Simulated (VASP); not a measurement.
Input of a VASP 6.6.1 run:

INCAR

```
  PREC = Accurate
  ENCUT = 520
  EDIFF = 1E-7
  ISMEAR = 0
  SIGMA = 0.05
  LREAL = False
  LASPH = True
  NELM = 100
  ALGO = Fast
  ISIF = 2
  LWAVE = False
  LCHARG = False
  LDIPOL = True
  IDIPOL = 3
  DIPOL = 0.5 0.5 0.500
  GGA = PS
  IBRION = 2
  NSW = 80
  EDIFFG = -0.02
```

Contents of KPOINTS:

```
Automatic mesh
0
Gamma
  9 9 1
```

Contents of POSCAR:

```
AlAs
1.0
    4.0125456549      0.0000000000      0.0000000000
   -2.0062728275      3.4749664710      0.0000000000
    0.0000000000      0.0000000000     25.6477468762
As Al
4 4
Direct
    0.0000000000      0.0000000000      0.2924233476
    0.3333333333      0.6666666667      0.4201628260
    0.6666666667      0.3333333333      0.5479023044
    0.0000000000      0.0000000000      0.6756417828
    0.3333333333      0.6666666667      0.3243582172
    0.6666666667      0.3333333333      0.4520976956
    0.0000000000      0.0000000000      0.5798371740
    0.3333333333      0.6666666667      0.7075766524
```

Potentials or basis: VASP PAW PBE potentials, release 64 (As, Al).

Launch:

```sh
$ cat potpaw_PBE.64/As/POTCAR potpaw_PBE.64/Al/POTCAR > POTCAR
$ mpirun -np 1 vasp_std > vasp.out
```

Task: Predict the band gap on the k mesh.

Result: Zero (bands 16 and 17 overlap by 0.10 eV).

Task: Predict the energy gained by relaxing.

Result: 8.2 meV/atom.

The path:
```tsv
step	energy change (eV)	largest force (eV/Å)	pressure (GPa)
1	0.0000	0.6621	0.07
2	-0.0517	0.2883	0.10
3	-0.0604	0.1143	0.14
4	-0.0626	0.0799	0.15
5	-0.0638	0.0937	0.17
6	-0.0638	0.0831	0.17
7	-0.0646	0.0494	0.18
8	-0.0652	0.0316	0.20
9	-0.0652	0.0334	0.21
10	-0.0655	0.0276	0.21
11	-0.0656	0.0267	0.21
12	-0.0657	0.0112	0.21
```

Caveat: the PAW data sets were made with another functional, which shifts forces and pressure a little.

Timing: the PBEsol relaxation behind this (8 atoms in its input) needed 15 min of wall time on one MPI rank of virtual AMD Turin. The host was shared, so the time is rough.
